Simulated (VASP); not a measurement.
TiSn2Te4: single point with PBE

The system is TiSn2Te4.

```
Ti Sn Te
1.0
     6.02770    0.00000    0.00000
     0.00000    6.02770    0.00000
     0.00000    0.00000    6.02795
Ti Sn Te
1 2 4
Direct
  0.00000 0.00000 0.00000
  0.50000 0.00000 0.50000
  0.00000 0.50000 0.50000
  0.50000 0.00000 0.00000
  0.00000 0.00000 0.50000
  0.00000 0.50000 0.00000
  0.50000 0.50000 0.50000
```

```yaml
Program: VASP 6.6.1
Task: single point
Functional: PBE
Potentials_or_basis: VASP PAW PBE potentials, release 64 (Ti_sv, Sn_d, Te)
Cutoff: 500 eV
k_mesh: 3 × 3 × 3
Occupations: gaussian, width 0.2 eV
Spin: no spin polarisation
Dipole_correction: no
Further_INCAR_settings: ALGO = Normal; EDIFF = 1e-06; NBANDS = 41
```

```yaml
Pressure: 0.1 GPa
Band_gap_on_the_k_mesh: zero (bands 32 and 33 overlap by 0.29 eV)
```

Stress tensor (GPa, compression positive):
```
-0.01  0.00  0.00
 0.00 -0.01  0.00
 0.00  0.00  0.33
```

Levels at points of the mesh, in eV from the Fermi level:
| k point | band 29 | band 30 | band 31 | band 32 | band 33 | band 34 | band 35 | band 36 |
| --- | --- | --- | --- | --- | --- | --- | --- | --- |
| (0.00, 0.00, 0.00) | -1.91 | -0.20 | -0.20 | -0.18 | -0.18 | -0.11 | -0.01 | 0.34 |

Run time: 2.2 min on 1 thread of Intel Xeon 8481C, on a shared host, peak memory 0.33 GiB.

Caveat: spin-orbit coupling is left out, which moves the levels of the heavy elements.
